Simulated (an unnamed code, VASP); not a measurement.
Al3Ni in VASP and in the unnamed code

```
Al Ni
1.0
     6.58914    0.00000    0.00000
     0.00000    7.31764    0.00000
     0.00000    0.00000    4.76257
Al Ni
12 4
Direct
  0.00993 0.25000 0.91492
  0.17117 0.44373 0.36615
  0.17117 0.05627 0.36615
  0.32883 0.55627 0.86615
  0.67117 0.44373 0.13385
  0.82883 0.94373 0.63385
  0.67117 0.05627 0.13385
  0.82883 0.55627 0.63385
  0.32883 0.94373 0.86615
  0.50993 0.25000 0.58508
  0.99007 0.75000 0.08508
  0.49007 0.75000 0.41492
  0.87076 0.25000 0.44241
  0.37076 0.25000 0.05759
  0.12924 0.75000 0.55759
  0.62924 0.75000 0.94241
```

Alike in both runs: task single point; functional PBEsol; k mesh 6 × 6 × 8; occupations gaussian, width 0.1 eV; no spin polarisation.

|  | VASP | unnamed code |
| --- | --- | --- |
| version | VASP 6.6.1 | unnamed code |
| potentials or method | VASP PAW PBE potentials, release 64 (Al, Ni) | scalar-relativistic, plane waves, PAW |
| plane-wave cutoff (eV) | 520 | 420 |
| valence electrons in the cell | 76 | 108 |

The unnamed code gave:

```
gap on the k mesh at the Fermi level (eV)                     : none
pressure (GPa)                                                : 0.0
traceless stress, the component that is largest in VASP (GPa) : 0.00
rms of the force components (eV/Å)                            : 0.001
```

**Question.** Estimate VASP's values.

**Answer.** gap on the k mesh at the Fermi level (eV): none; pressure (GPa): 0.1; traceless stress, the component that is largest in VASP (GPa): -0.07; rms of the force components (eV/Å): 0.004.

VASP's potentials were made for PBE, not for PBEsol. Atom by atom the forces differ by 0.004 eV/Å (rms over components). A gap of «none» marks a metal or a gap that the smearing closes. With one functional, cell and mesh, what is left measures potentials, basis and numerics. VASP's potentials hold 76 valence electrons a cell and the unnamed code's 108, so a difference there can come from the potentials and not from the codes.

How long it took:

|  | VASP | unnamed code |
| --- | --- | --- |
| wall time | not given | 141 s |
| run on | 1 core | 4 threads |
| processor | virtual AMD Turin | AMD EPYC 7R43 (Zen 3) |
| launch command | `mpirun -np 1 vasp_std > vasp.out` | `dft run input.yaml --threads 4 --pin off --max-ram 10240MiB --backend cpu --events-out ev --progress --plain --runs-dir out` |

Each time is that of a single run on a shared host, so it is rough. A time includes anything else that the run computed. The unnamed code was a development build. These times show the scale of the cost.
